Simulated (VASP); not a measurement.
TiC, 2 atoms in the cell. The structure is cubic, space group Fm-3m (No. 225). Conventional cell: a = 4.261 Å, b = 4.261 Å, c = 4.261 Å, α = 90.00°, β = 90.00°, γ = 90.00°. Ti (site symmetry m-3m) has 6 C at 2.13 Å within 2.8 Å. C (site symmetry m-3m) has 6 Ti at 2.13 Å within 2.8 Å. 

* Program: VASP 6.6.1
* Task: single point
* Functional: LDA
* Potentials or basis: VASP PAW LDA potentials, release 64 (Ti_sv, C)
* Cutoff: 520 eV
* k mesh: 16 × 16 × 16
* Occupations: gaussian, width 0.1 eV
* Spin: no spin polarisation
* Dipole correction: no
* k mesh for the DOS: 24 × 24 × 24
* Occupations for the DOS: tetrahedron
* Further INCAR settings: ALGO = Normal; EDIFF = 1e-06; NBANDS = 15

Potentials or basis: VASP PAW LDA potentials, release 64 (Ti_sv, C).

The run is started by

```bash
$ cat potpaw_LDA.64/Ti_sv/POTCAR potpaw_LDA.64/C/POTCAR > POTCAR
$ cp INCAR.step1 INCAR
$ cp KPOINTS.step1 KPOINTS
$ mpirun -np 1 vasp_std > vasp.out
$ cp INCAR.step2 INCAR
$ cp KPOINTS.step2 KPOINTS
$ mpirun -np 1 vasp_std > vasp.out
```

Hardware: 1 thread of Intel Xeon 8481C, on a shared host.

**Question.** Estimate the wall time of this run.

**Answer.** It took 56 s on 1 thread of Intel Xeon 8481C, on a shared host, peak memory 0.23 GiB. Counts: k points 413.
